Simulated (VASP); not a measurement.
Set up this calculation in VASP 6.6.1, as the native input.

```yaml
Task: equation of state
Functional: PBEsol
Potentials_or_basis: VASP PAW PBE potentials, release 64 (Al)
Cutoff: 600 eV
k_mesh: 23 × 23 × 23
Occupations: methfessel-paxton, width 0.05 eV
Spin: no spin polarisation
Tolerance_level: tight
Purpose: equation of state
Eos_scales: "[0.91, 0.94, 0.97, 1.0, 1.03, 1.06, 1.09]"
Further_INCAR_settings: ALGO = Normal; EDIFF = 1e-07; NSW = 0
```

The structure of Al lies in POSCAR.step2:

```
Al
1.0
   -1.5587357247      1.5587357247      1.5587357247
    1.5587357247     -1.5587357247      1.5587357247
    1.5587357247      1.5587357247     -1.5587357247
Al
1
Direct
    0.0000000000      0.0000000000      0.0000000000
```

The structure of Al lies in POSCAR.step3:

```
Al
1.0
   -1.5751446750      1.5751446750      1.5751446750
    1.5751446750     -1.5751446750      1.5751446750
    1.5751446750      1.5751446750     -1.5751446750
Al
1
Direct
    0.0000000000      0.0000000000      0.0000000000
```

The structure of Al lies in POSCAR.step4:

```
Al
1.0
   -1.5912186900      1.5912186900      1.5912186900
    1.5912186900     -1.5912186900      1.5912186900
    1.5912186900      1.5912186900     -1.5912186900
Al
1
Direct
    0.0000000000      0.0000000000      0.0000000000
```

The structure of Al lies in POSCAR.step5:

```
Al
1.0
   -1.6069743552      1.6069743552      1.6069743552
    1.6069743552     -1.6069743552      1.6069743552
    1.6069743552      1.6069743552     -1.6069743552
Al
1
Direct
    0.0000000000      0.0000000000      0.0000000000
```

The structure of Al lies in POSCAR.step6:

```
Al
1.0
   -1.6224269796      1.6224269796      1.6224269796
    1.6224269796     -1.6224269796      1.6224269796
    1.6224269796      1.6224269796     -1.6224269796
Al
1
Direct
    0.0000000000      0.0000000000      0.0000000000
```

The structure of Al lies in POSCAR.step7:

```
Al
1.0
   -1.6375907275      1.6375907275      1.6375907275
    1.6375907275     -1.6375907275      1.6375907275
    1.6375907275      1.6375907275     -1.6375907275
Al
1
Direct
    0.0000000000      0.0000000000      0.0000000000
```

This isn't the form of Al at room conditions, which is fcc.

The input as run:

POSCAR.step1

```
Al
1.0
   -1.5419738264      1.5419738264      1.5419738264
    1.5419738264     -1.5419738264      1.5419738264
    1.5419738264      1.5419738264     -1.5419738264
Al
1
Direct
    0.0000000000      0.0000000000      0.0000000000
```

INCAR

```
GGA = PS
ISMEAR = 1
SIGMA = 0.05
LWAVE = F
LCHARG = F
ISIF = 2
NSW = 0
PREC = Accurate
LASPH = T
LREAL = F
ALGO = Normal
EDIFF = 1E-7
NELM = 120
GGA_COMPAT = F
ENCUT = 600
```

KPOINTS

```
Automatic mesh
0
Gamma
  23 23 23
  0 0 0
```

Potentials or basis: VASP PAW PBE potentials, release 64 (Al).

Launch:

```sh
$ cat potpaw_PBE.64/Al/POTCAR > POTCAR
$ cp POSCAR.step1 POSCAR
$ mpirun -np 1 vasp_std > vasp.out
$ cp POSCAR.step2 POSCAR
$ mpirun -np 1 vasp_std > vasp.out
$ cp POSCAR.step3 POSCAR
$ mpirun -np 1 vasp_std > vasp.out
$ cp POSCAR.step4 POSCAR
$ mpirun -np 1 vasp_std > vasp.out
$ cp POSCAR.step5 POSCAR
$ mpirun -np 1 vasp_std > vasp.out
$ cp POSCAR.step6 POSCAR
$ mpirun -np 1 vasp_std > vasp.out
$ cp POSCAR.step7 POSCAR
$ mpirun -np 1 vasp_std > vasp.out
```

It gave:

```yaml
Equilibrium_volume: 16.59 Å³/atom
Bulk_modulus: 73 GPa
Pressure_derivative_of_the_bulk_modulus: 4.4
```

Caveat: the PAW data sets were made with another functional, which shifts forces and pressure a little.

Run time: 2.6 min on 1 thread of AMD EPYC 7R13 Processor (Zen 3), with other jobs on the host, peak memory 0.13 GiB.
